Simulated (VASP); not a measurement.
# Mg16HO16 (a cell with a defect) in VASP: further runs, part 3 of 3

VASP 6.6.1. Earlier steps stand in the parts before.

### Step 5. Single point, LDA

The input, INCAR:

```
PREC = Accurate
ENCUT = 520
EDIFF = 1E-6
ISMEAR = -1
SIGMA = 0.01
LREAL = Auto
LASPH = T
NELM = 120
ALGO = Normal
ISIF = 2
LWAVE = F
LCHARG = T
GGA = CA
LELF = T
LVHAR = T
NBANDS = 86
NELECT = 128.0
GGA_COMPAT = F
```

The input, KPOINTS:

```
Automatic mesh
0
Gamma
  1 1 1
  0.25 0.25 0.25
```

The input, POSCAR:

```
Mg16HO16
1.0
   -4.2543812300      4.2543812300      4.2543812300
    4.2543812300     -4.2543812300      4.2543812300
    4.2543812300      4.2543812300     -4.2543812300
Mg O H
16 16 1
Direct
   -0.0044186300     -0.0010700300     -0.0030643800
   -0.0011810100      0.2489462700      0.7504711200
   -0.0012158000      0.5005330500      0.4985437000
   -0.0044412400      0.7473205700      0.2488454400
    0.2455993700      0.0021657700      0.7504706700
    0.2197541100      0.2231012400      0.4855457700
    0.2407798400      0.5005290300      0.2440301400
    0.2504048700      0.7521239000      0.0020632900
    0.4971849500      0.0021329500      0.4985427300
    0.4971810300      0.2441282600      0.2440301600
    0.4971833500      0.5005322700     -0.0031295800
    0.4971879500      0.7779722800      0.7629825100
    0.7439716000     -0.0010973400      0.2488415500
    0.7487758800      0.2537504800      0.0020636100
    0.7746285700      0.5005334600      0.7629886500
    0.7535826600      0.7569320400      0.5004309400
   -0.0074452400     -0.0040988400      0.4979367600
   -0.0035542400      0.2486381200      0.2484970800
    0.0018143600      0.5005343500      0.0025770100
   -0.0020724300      0.7493795300      0.7492392800
    0.2452898200     -0.0002083900      0.2484954000
    0.2486944200      0.2520416400      0.0016768200
    0.2518311300      0.5005262600      0.7439845200
    0.2483425600      0.7524257900      0.5003960100
    0.4971880000      0.0051601900      0.0025739400
    0.4971752100      0.2551826100      0.7439800100
    0.4971852900      0.5005376500      0.4978939700
    0.4971848100      0.7490258000      0.2501658300
    0.7460347200      0.0012796400      0.7492408800
    0.7490771400      0.2516910600      0.5003953400
    0.7456791000      0.5005324200      0.2501651000
    0.7425167700      0.7458682300     -0.0106848100
    0.4972108000      0.5005497100      0.6313172700
```

Potentials or basis: VASP PAW LDA potentials, release 64 (Mg, O, H).

The run is started by

```
$ cat potpaw_LDA.64/Mg/POTCAR potpaw_LDA.64/O/POTCAR potpaw_LDA.64/H/POTCAR > POTCAR
$ mpirun -np 1 vasp_std > vasp.out
```

OUTCAR:

```text
PREC = Accurate
   ENCUT = 520
   EDIFF = 1E-6
   ISMEAR = -1
   LREAL = Auto
   LASPH = T
   NELM = 120
   ISIF = 2
   GGA = CA
   NELECT = 128.0

 ion  position               nearest neighbor table
   1  0.996  0.999  0.997-  32 2.12  29 2.13  20 2.13  18 2.13  21 2.13  22 2.13   6 2.94   2 2.99
                             5 2.99  16 2.99  12 3.01  15 3.01   7 3.02  10 3.02  14 3.02   8 3.02
   2  0.999  0.249  0.750-  22 2.12  29 2.12  17 2.12  19 2.13  30 2.14  23 2.17  15 2.86   6 2.93
                            16 2.96   5 2.97   7 2.97   1 2.99  11 3.00  13 3.02  14 3.02   9 3.02
   3  0.999  0.501  0.499-  23 2.12  24 2.13  18 2.13  20 2.13  30 2.13  31 2.13  15 2.94  14 2.99
                             4 2.99   7 2.99   6 3.01  12 3.01  16 3.02  10 3.02  13 3.02   5 3.02
   4  0.996  0.747  0.249-  31 2.12  24 2.12  19 2.12  17 2.13  21 2.14  32 2.17   6 2.86  15 2.93
                             7 2.96  14 2.97  16 2.97   3 2.99  11 3.00   5 3.02   9 3.02   8 3.02
   5  0.246  0.002  0.750-  22 2.12  20 2.12  17 2.12  25 2.13  24 2.14  26 2.17  12 2.86   6 2.93
                            16 2.96   2 2.97  10 2.97   1 2.99  11 3.00   4 3.02   8 3.02   3 3.02
   6  0.220  0.223  0.486-  33 1.95  17 1.99  18 2.07  21 2.07  26 2.15  23 2.16  27 2.31   4 2.86
                            13 2.86   5 2.93   2 2.93   1 2.94   9 3.01   3 3.01  11 3.08  10 3.13
   7  0.241  0.501  0.244-  19 2.04  22 2.12  28 2.12  18 2.13  24 2.13  27 2.17  14 2.96   4 2.96
                             2 2.97   8 2.97   3 2.99   1 3.02   9 3.02  11 3.03  10 3.09  16 3.09
   8  0.250  0.752  0.002-  28 2.12  21 2.12  25 2.12  19 2.13  20 2.14  23 2.17  15 2.86  12 2.93
                            10 2.96  13 2.97   7 2.97   9 2.99  11 3.00   4 3.02   1 3.02   5 3.02
   9  0.497  0.002  0.499-  26 2.12  30 2.13  21 2.13  29 2.13  24 2.13  28 2.13  12 2.94   8 2.99
[... 10 lines left out ...]
                             7 2.96   4 2.97  10 2.97   3 2.99  11 3.00  13 3.02   1 3.02   2 3.02
  15  0.775  0.501  0.763-  33 1.95  19 1.99  30 2.07  20 2.07  32 2.15  26 2.16  27 2.31   8 2.86
                             2 2.86   4 2.93  14 2.93   3 2.94   1 3.01   9 3.01  11 3.08  16 3.13
  16  0.754  0.757  0.500-  17 2.04  28 2.12  31 2.12  29 2.13  20 2.13  27 2.17   2 2.96   5 2.96
                            13 2.97   4 2.97   1 2.99   9 3.02   3 3.02  11 3.03   7 3.09  10 3.09
  17  0.993  0.996  0.498-   6 1.99  16 2.04   5 2.12   2 2.12   4 2.13  13 2.13
  18  0.996  0.249  0.248-   6 2.07  14 2.12   3 2.13   1 2.13   7 2.13  13 2.14
  19  0.002  0.501  0.003-  15 1.99   7 2.04  14 2.12   4 2.12   8 2.13   2 2.13
[... 225 lines left out ...]

 number of electron     128.0000005 magnetization

 Free energy of the ion-electron system (eV)
  ---------------------------------------------------
  ext. energy  EPLUGINS =         0.00000000
  ---------------------------------------------------
  free energy    TOTEN  =      -221.31729918 eV

  energy without entropy =     -221.31729918  energy(sigma->0) =     -221.31729918

 E-fermi :   2.6934     XC(G=0): -11.4384

 val. band max:        2.4434380058   @ k =   0.2500   0.2500   0.2500
 cond. band min:       8.6508901361   @ k =   0.2500   0.2500   0.2500
 fundamental gap:      6.2074521303
 Fermi energy:         2.6934142523

 k-point     1 :       0.2500    0.2500    0.2500
  band No.  band energies     occupation
      1     -16.5638      2.00000
      2     -13.5537      2.00000
      3     -13.5536      2.00000
      4     -13.5446      2.00000
      5     -13.2135      2.00000
      6     -12.8592      2.00000
[... 68 lines left out ...]
     75      12.0282      0.00000
     76      12.0282      0.00000
 [bands above 76 left out]

------------------------ aborting loop because EDIFF is reached ----------------------------------------

  FORCE on cell =-STRESS in cart. coord.  units (eV):
  Direction    XX          YY          ZZ          XY          YZ          ZX
  --------------------------------------------------------------------------------------
  -------------------------------------------------------------------------------------
  Total      -26.0438821    -26.0432579    -26.0475657     -1.6528377      1.6553117      1.6567006
  in kB     -135.4712383   -135.4679911   -135.4903990     -8.5974881      8.6103570      8.6175817
  external PRESSURE =    -135.4765428 kB  Pullay stress =       0.0000000 kB

 VOLUME and BASIS-vectors are now :
 -----------------------------------------------------------------------------
  energy-cutoff  :      520.00
  volume of cell :      308.01
      direct lattice vectors                 reciprocal lattice vectors
    -4.254381230  4.254381230  4.254381230     0.000000000  0.117525904  0.117525904
     4.254381230 -4.254381230  4.254381230     0.117525904  0.000000000  0.117525904
     4.254381230  4.254381230 -4.254381230     0.117525904  0.117525904  0.000000000

 POSITION                                       TOTAL-FORCE (eV/Angst)
 -----------------------------------------------------------------------------------
      4.25559      4.22710      4.24407        -0.000051     -0.000491      0.010400
      0.00255      6.38303      2.11568        -0.000944      0.006674     -0.027150
      0.00124      4.24075      4.25767        -0.000095     -0.011524      0.001044
      0.00258      2.11478      6.35619        -0.001697      0.024964     -0.007350
      2.15713      4.22845     -2.13870         0.005744     -0.001591     -0.025457
      2.07994      2.05146     -0.18162        -0.033660     -0.033234     -0.089721
[... 25 lines left out ...]
      4.22318      4.19467      2.12323        -0.035108     -0.032812     -0.014664
      2.70007      2.67166      1.55899         0.293662      0.294834     -0.293959
 -----------------------------------------------------------------------------------
    total drift:                                0.011497     -0.032135     -0.009035

  FREE ENERGIE OF THE ION-ELECTRON SYSTEM (eV)
  ---------------------------------------------------
  free  energy   TOTEN  =      -221.3172991832 eV

  energy  without entropy=     -221.3172991831  energy(sigma->0) =     -221.31729918
```

OSZICAR:

```text
N       E                     dE             d eps       ncg     rms          rms(c)
DAV:   1     0.629270991755E+03    0.62927E+03   -0.62978E+04   180   0.136E+03
DAV:   2    -0.194592473972E+03   -0.82386E+03   -0.80503E+03   218   0.290E+02
DAV:   3    -0.245237775462E+03   -0.50645E+02   -0.50405E+02   208   0.745E+01
DAV:   4    -0.245714508113E+03   -0.47673E+00   -0.47579E+00   208   0.793E+00
DAV:   5    -0.245720213063E+03   -0.57050E-02   -0.57026E-02   200   0.805E-01    0.277E+01
DAV:   6    -0.222315663493E+03    0.23405E+02   -0.10622E+02   194   0.323E+01    0.912E+00
DAV:   7    -0.221749531273E+03    0.56613E+00   -0.20438E+00   208   0.546E+00    0.545E+00
DAV:   8    -0.221344781080E+03    0.40475E+00   -0.74407E-01   200   0.409E+00    0.116E+00
DAV:   9    -0.221319245893E+03    0.25535E-01   -0.50359E-02   232   0.937E-01    0.474E-01
DAV:  10    -0.221317819439E+03    0.14265E-02   -0.32978E-02   200   0.635E-01    0.202E-01
DAV:  11    -0.221317338535E+03    0.48090E-03   -0.16803E-03   224   0.176E-01    0.840E-02
DAV:  12    -0.221317314636E+03    0.23899E-04   -0.53353E-04   208   0.776E-02    0.287E-02
DAV:  13    -0.221317301266E+03    0.13370E-04   -0.62785E-05   208   0.314E-02    0.122E-02
DAV:  14    -0.221317299301E+03    0.19652E-05   -0.28723E-05   208   0.257E-02    0.641E-03
DAV:  15    -0.221317299183E+03    0.11774E-06   -0.56596E-06   184   0.939E-03
   1 F= -.22131730E+03 E0= -.22131730E+03  d E =-.165987E-10
```

stdout:

```text
POSCAR found type information on POSCAR MgO H
 POSCAR found :  3 types and      33 ions
 scaLAPACK will be used
 LDA part: xc-table for (Slater(with rela. corr.)+CA(PZ))
 , standard interpolation
 POSCAR, INCAR and KPOINTS ok, starting setup
 FFT: planning ... GRIDC
 FFT: planning ... GRID_SOFT
 FFT: planning ... GRID
 WAVECAR not read
 entering main loop
 the old and the new charge density differ
 old charge density:   129.00000 new  128.00000
    0.277E+01
```

It used 110 s of CPU time on 1 thread of Intel(R) Xeon(R) Processor (Emerald Rapids) (shared host).

What came out:

```
Free energy   : -221.3173 eV
Largest force : 0.509 eV/Å
```

Forces in eV/Å, atoms in the order of the input:
```
Mg   0.000  0.000  0.010
Mg  -0.001  0.007 -0.027
Mg   0.000 -0.012  0.001
Mg  -0.002  0.025 -0.007
Mg   0.006 -0.002 -0.025
Mg  -0.034 -0.033 -0.090
Mg  -0.013 -0.014  0.014
Mg   0.027  0.007  0.002
Mg  -0.010  0.000  0.001
Mg  -0.016 -0.014  0.014
Mg   0.012  0.010 -0.012
Mg   0.090 -0.034  0.034
Mg   0.026 -0.002 -0.006
Mg   0.007  0.025  0.002
Mg  -0.035  0.090  0.034
Mg  -0.014 -0.014  0.015
O   -0.002 -0.004  0.021
O    0.000  0.018 -0.010
O   -0.002 -0.025  0.002
O   -0.001  0.014 -0.015
O    0.018 -0.002 -0.012
O   -0.015 -0.014 -0.001
O   -0.036  0.013  0.038
O    0.013  0.015 -0.001
O   -0.022 -0.003  0.002
O    0.013 -0.033  0.034
O   -0.282 -0.282  0.280
O    0.001 -0.014  0.016
O    0.014 -0.001 -0.018
O    0.015  0.014 -0.002
O   -0.014  0.001  0.015
O   -0.035 -0.033 -0.015
H    0.294  0.295 -0.294
```

Levels at points of the mesh, in eV from the Fermi level:
| k point | band 60 | band 61 | band 62 | band 63 | band 64 | band 65 | band 66 | band 67 | band 68 | band 69 |
| --- | --- | --- | --- | --- | --- | --- | --- | --- | --- | --- |
| (0.25, 0.25, 0.25) | -0.30 | -0.30 | -0.26 | -0.25 | -0.25 | 5.96 | 6.73 | 6.73 | 6.73 | 8.10 |

Caveat: the k points lie up to 1.04 Å⁻¹ apart, too coarse for converged energies, forces and pressures; the cell carries a net charge on a neutralising background, which shifts energy and pressure; the cell is charged against a uniform background, so pressure and absolute levels hang on convention.
